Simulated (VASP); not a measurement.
Write the native input for VASP 6.6.1 that does the following.

- Task: single point
- Functional: PBE
- Potentials or basis: VASP PAW PBE potentials, release 64 (Cd, Te)
- Cutoff: 520 eV
- k mesh: 8 × 8 × 8
- Occupations: gaussian, width 0.01 eV
- Spin: no spin polarisation
- Dipole correction: no
- Further INCAR settings: ALGO = Normal; EDIFF = 1e-06; NBANDS = 16

The structure of CdTe lies in POSCAR:

```
CdTe
1.0
    0.0162025000      3.2486012500      3.2486012500
    3.2486012500      0.0162025000      3.2486012500
    3.2486012500      3.2486012500      0.0162025000
Cd Te
1 1
Direct
    0.0005406080      0.0005406080      0.0005406080
    0.2494593920      0.2494593920      0.2494593920
```

The input as run:

INCAR

```
PREC     = Accurate       # precision mode
ENCUT    = 520            # plane-wave cutoff, eV
EDIFF    = 1E-6           # SCF threshold, eV
ISMEAR   = 0              # smearing method
SIGMA    = 0.01           # smearing width, eV
LREAL    = False          # projectors in reciprocal space
LASPH    = True           # aspherical terms in the spheres
NELM     = 80             # most SCF steps
ALGO     = Normal         # electronic algorithm
ISIF     = 2              # what is computed and relaxed
LWAVE    = False          # write WAVECAR
LCHARG   = True           # write CHGCAR
GGA      = PE             # functional
LELF     = True           # ELF
LVHAR    = True         
NBANDS   = 16             # bands
```

KPOINTS

```
Automatic mesh
0
Gamma
  8 8 8
```

Potentials or basis: VASP PAW PBE potentials, release 64 (Cd, Te).

Command:

```sh
$ cat potpaw_PBE.64/Cd/POTCAR potpaw_PBE.64/Te/POTCAR > POTCAR
$ mpirun -np 1 vasp_std > vasp.out
```

Results of the run:

```yaml
Pressure: 2.7 GPa
Band_gap_on_the_k_mesh: 0.76 eV
```

Caveat: spin-orbit coupling is left out, which moves the levels of the heavy elements.

Wall time 69 s on 1 thread of Intel Xeon 8259CL, on a shared host, peak memory 0.25 GiB.
